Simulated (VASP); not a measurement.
# W (R-3m) in VASP: single point with LDA

Aim: the single point of W with LDA.

All numbers are computed with VASP 6.6.1; they aren't measurements. Logs are shortened: lines on timing, memory, paths and dates and some standing lists are left out, and cuts for length are marked.

**1. The cell of the first run**

The structure is trigonal, space group R-3m (No. 166). Conventional cell: a = 2.813 Å, b = 2.813 Å, c = 13.830 Å, α = 90.00°, β = 90.00°, γ = 120.00°. W (site symmetry -3m) has 6 W at 2.81 Å within 3.7 Å.

**2. Single point, LDA**

INCAR reads:

```
PREC = Accurate ; ENCUT = 500
EDIFF = 1E-6 ; ISMEAR = 1
SIGMA = 0.05 ; LREAL = F
LASPH = T ; NELM = 120
ALGO = Normal ; ISIF = 2
LWAVE = F ; LCHARG = F
GGA = CA ; NBANDS = 13
GGA_COMPAT = F
```

KPOINTS reads:

```
Automatic mesh
0
Gamma
  12 12 12
```

POSCAR reads:

```
W
1.0
    1.4066860000      0.8121510000      4.6101320000
   -1.4066860000      0.8121510000      4.6101320000
    0.0000000000     -1.6243010000      4.6101320000
W
1
Direct
    0.5000000000      0.5000000000      0.5000000000
```

Potentials or basis: VASP PAW LDA potentials, release 64 (W_sv).

Started as:

```bash
$ cat potpaw_LDA.64/W_sv/POTCAR > POTCAR
$ mpirun -np 1 vasp_std > vasp.out
```

OUTCAR:

```text
PREC = Accurate
   ENCUT = 500
   EDIFF = 1E-6
   ISMEAR = 1
   LREAL = F
   LASPH = T
   NELM = 120
   ISIF = 2
   GGA = CA

 ion  position               nearest neighbor table
   1  0.500  0.500  0.500-

  LATTYP: Found a trigonal (rhomboedric) cell.
 ALAT       =     4.8879107814
 COS(alpha) =     0.8343551661

  Lattice vectors:

 A1 = (   1.4066860000,   0.8121510000,   4.6101320000)
 A2 = (  -1.4066860000,   0.8121510000,   4.6101320000)
 A3 = (   0.0000000000,  -1.6243010000,   4.6101320000)

Analysis of symmetry for initial positions (statically):
=====================================================================
 Subroutine PRICEL returns:
 Original cell was already a primitive cell.

 Routine SETGRP: Setting up the symmetry group for a
 trigonal (rhombohedral) supercell.

 Subroutine GETGRP returns: Found 12 space group operations
 (whereof 12 operations were pure point group operations)
 out of a pool of 12 trial point group operations.

The static configuration has the point symmetry D_3d.

Analysis of symmetry for dynamics (positions and initial velocities):
=====================================================================
 Subroutine PRICEL returns:
 Original cell was already a primitive cell.

 Routine SETGRP: Setting up the symmetry group for a
 trigonal (rhombohedral) supercell.

 Subroutine GETGRP returns: Found 12 space group operations
 (whereof 12 operations were pure point group operations)
 out of a pool of 12 trial point group operations.

The dynamic configuration has the point symmetry D_3d.

 Subroutine INISYM returns: Found 12 space group operations
 (whereof 12 operations are pure point group operations),
 and found     1 'primitive' translations

----------------------------------------------------------------------------------------

                                     Primitive cell

  volume of cell :      31.6008

  direct lattice vectors                    reciprocal lattice vectors
     1.406686000  0.812151000  4.610132000     0.355445352  0.205216438  0.072304495
    -1.406686000  0.812151000  4.610132000    -0.355445352  0.205216438  0.072304495
     0.000000000 -1.624301000  4.610132000     0.000000000 -0.410432875  0.072304539

  length of vectors
     4.887910781  4.887910781  4.887910678     0.416753074  0.416753074  0.416753034

[... 84 lines left out ...]
   ISIF   =      2    stress and relaxation
   ISYM   =      2    0-nonsym 1-usesym 2-fastsym
   POTIM  = 0.5000    time-step for ionic-motion
   TEBEG  =    0.0;   TEEND  =   0.0 temperature during run
   PSTRESS=    0.0 pullay stress
   NELECT =      14.0000    total number of electrons
   NUPDOWN=      -1.0000    fix difference up-down
   EMIN   =  10.00;   EMAX   =-10.00  energy-range for DOS
   EFERMI =   0.00;   METHOD = LEGACY
   ISMEAR =     1;   SIGMA  =   0.05  broadening in eV -4-tet -1-fermi 0-gaus
   EFERMI_NEDOS =   21; number of points for ismear=-14 and -15
   IALGO  =     38    algorithm
   IMIX   =      4    mixing-type and parameters
     AMIX     =   0.40;   BMIX     =  1.00
     AMIX_MAG =   1.60;   BMIX_MAG =  1.00
  volume/ion in A,a.u.               =      31.60       213.25
  Fermi-wavevector in a.u.,A,eV,Ry     =   1.248010  2.358397 21.191466  1.557529
  Thomas-Fermi vector in A             =   2.382116
   LORBIT       =      0    0 simple, 1 ext, 2 COOP (PROOUT), +10 PAW based schemes
   GGA     = CA    functional components
   LHFCALC =     F    Hartree Fock is set to
   AEXX    =    0.0000 exact exchange contribution
   IVDW    =     0    specifies the selected vdW correction
   LEPSILON=     F    determine dielectric tensor
   LRPA    =     F    only Hartree local field effects (RPA)
 non-spin polarized calculation
 Methfessel and Paxton  Order N= 1 SIGMA  =   0.05
  energy-cutoff  :      500.00
  volume of cell :       31.60
 maximum number of plane-waves:       822
   NGX = 17   NGY = 17   NGZ = 17

 number of electron      14.0000001 magnetization

 Free energy of the ion-electron system (eV)
  ---------------------------------------------------
  ext. energy  EPLUGINS =         0.00000000
  ---------------------------------------------------
  free energy    TOTEN  =       -10.74070144 eV

  energy without entropy =      -10.74011560  energy(sigma->0) =      -10.74050616

 E-fermi :   3.2175     XC(G=0):  -9.7658

 val. band max:        3.2164511901   @ k =  -0.3333   0.0833   0.0833
 cond. band min:       3.2217420992   @ k =  -0.4167   0.4167   0.3333
 fundamental gap:      0.0052909091
 Fermi energy:         3.2175353538

 k-point     1 :       0.0000    0.0000    0.0000
  band No.  band energies     occupation
      1     -70.4824      2.00000
      2     -35.1530      2.00000
      3     -34.2231      2.00000
      4     -34.2231      2.00000
      5      -3.2460      2.00000
      6       1.0748      2.00000
      7       3.2060      1.38049
      8       3.2060      1.38037
      9       6.0843      0.00000
     10       6.1996      0.00000
     11       6.1996      0.00000
     12      11.8111      0.00000
     13      17.7601      0.00000
[... 354 lines left out ...]
  band No.  band energies     occupation
      1     -70.3941      2.00000
      2     -35.1149      2.00000
      3     -35.0087      2.00000
      4     -34.6129      2.00000
      5       0.2396      2.00000
      6       1.3969      2.00000
      7       3.8929     -0.00000
      8       3.9382     -0.00000
      9       4.2502      0.00000
     10       9.7552      0.00000
     11      11.2375      0.00000
     12      12.3817      0.00000
     13      15.4816      0.00000

 [... further k-points ...]

------------------------ aborting loop because EDIFF is reached ----------------------------------------

  FORCE on cell =-STRESS in cart. coord.  units (eV):
  Direction    XX          YY          ZZ          XY          YZ          ZX
  --------------------------------------------------------------------------------------
  -------------------------------------------------------------------------------------
  Total       -5.9666553     -5.9666571     -1.4721627      0.0000000     -0.0000001      0.0000000
  in kB     -302.5123780   -302.5124718    -74.6393788      0.0000000     -0.0000054      0.0000000
  external PRESSURE =    -226.5547428 kB  Pullay stress =       0.0000000 kB

 VOLUME and BASIS-vectors are now :
 -----------------------------------------------------------------------------
  energy-cutoff  :      500.00
  volume of cell :       31.60
      direct lattice vectors                 reciprocal lattice vectors
     1.406686000  0.812151000  4.610132000     0.355445352  0.205216438  0.072304495
    -1.406686000  0.812151000  4.610132000    -0.355445352  0.205216438  0.072304495
     0.000000000 -1.624301000  4.610132000     0.000000000 -0.410432875  0.072304539

 POSITION                                       TOTAL-FORCE (eV/Angst)
 -----------------------------------------------------------------------------------
      0.00000      0.00000      6.91520         0.000000      0.000000     -0.000000
 -----------------------------------------------------------------------------------
    total drift:                                0.000000     -0.000000      0.000000

  FREE ENERGIE OF THE ION-ELECTRON SYSTEM (eV)
  ---------------------------------------------------
  free  energy   TOTEN  =       -10.7407014402 eV

  energy  without entropy=      -10.7401156007  energy(sigma->0) =      -10.74050616
```

Wall time 83 s (1 thread of Intel Xeon Platinum 8259CL at 2.50GHz (Skylake/Cascade Lake), shared host); peak memory 0.21 GiB.

What came out:

* Free energy: -10.7407 eV
* Pressure: -22.7 GPa
* Band gap on the k mesh: zero (band 7 reaches 4.16 eV, above the bottom of band 8 at 2.43 eV)

Stress tensor (GPa, compression positive):
```
-30.25   0.00   0.00
  0.00 -30.25   0.00
  0.00   0.00  -7.46
```

Levels at points of the mesh, in eV from the Fermi level:
| k point | band 5 | band 6 | band 7 | band 8 | band 9 | band 10 |
| --- | --- | --- | --- | --- | --- | --- |
| (0.00, 0.00, 0.00) | -6.46 | -2.14 | -0.01 | -0.01 | 2.87 | 2.98 |
| (0.50, 0.00, 0.00) | -4.05 | -2.17 | 0.54 | 1.89 | 2.45 | 5.44 |
| (0.50, 0.50, 0.00) | -4.03 | -2.32 | 0.93 | 1.95 | 2.83 | 5.44 |
| (0.50, 0.50, 0.50) | -6.18 | -0.70 | -0.58 | -0.01 | -0.01 | 3.00 |

Caveat: spin-orbit coupling is left out, which moves the levels of the heavy elements.
